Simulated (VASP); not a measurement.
FrS, 2 atoms in the cell. Symmetry: Pm-3m, No. 221, cubic system. Conventional cell: a = 4.045 Å, b = 4.045 Å, c = 4.045 Å, α = 90.00°, β = 90.00°, γ = 90.00°. Within 4.6 Å of Fr (site symmetry m-3m) lie 8 S at 3.50 Å and 6 Fr at 4.05 Å. S (site symmetry m-3m) has 8 Fr at 3.50 Å and 6 S at 4.05 Å within 4.6 Å. 

* Program: VASP 6.6.1
* Task: single point
* Functional: PBEsol
* Potentials or basis: VASP PAW PBE potentials, release 64 (Fr_sv, S)
* Cutoff: 500 eV
* k mesh: 8 × 8 × 8
* Occupations: gaussian, width 0.05 eV
* Spin: no spin polarisation
* Dipole correction: no
* Further INCAR settings: ALGO = Normal; EDIFF = 1e-06; NBANDS = 14

Potentials or basis: VASP PAW PBE potentials, release 64 (Fr_sv, S).

Run with:

```sh
$ cat potpaw_PBE.64/Fr_sv/POTCAR potpaw_PBE.64/S/POTCAR > POTCAR
$ mpirun -np 1 vasp_std > vasp.out
```

Hardware: 1 thread of AMD EPYC 7R13 Processor (Zen 3), with other jobs on the host.

Task: How long does it take, and how much memory?

Result: It took 20 s on 1 thread of AMD EPYC 7R13 Processor (Zen 3), with other jobs on the host, peak memory 0.17 GiB. Counts: scf iterations 12, k points 35.
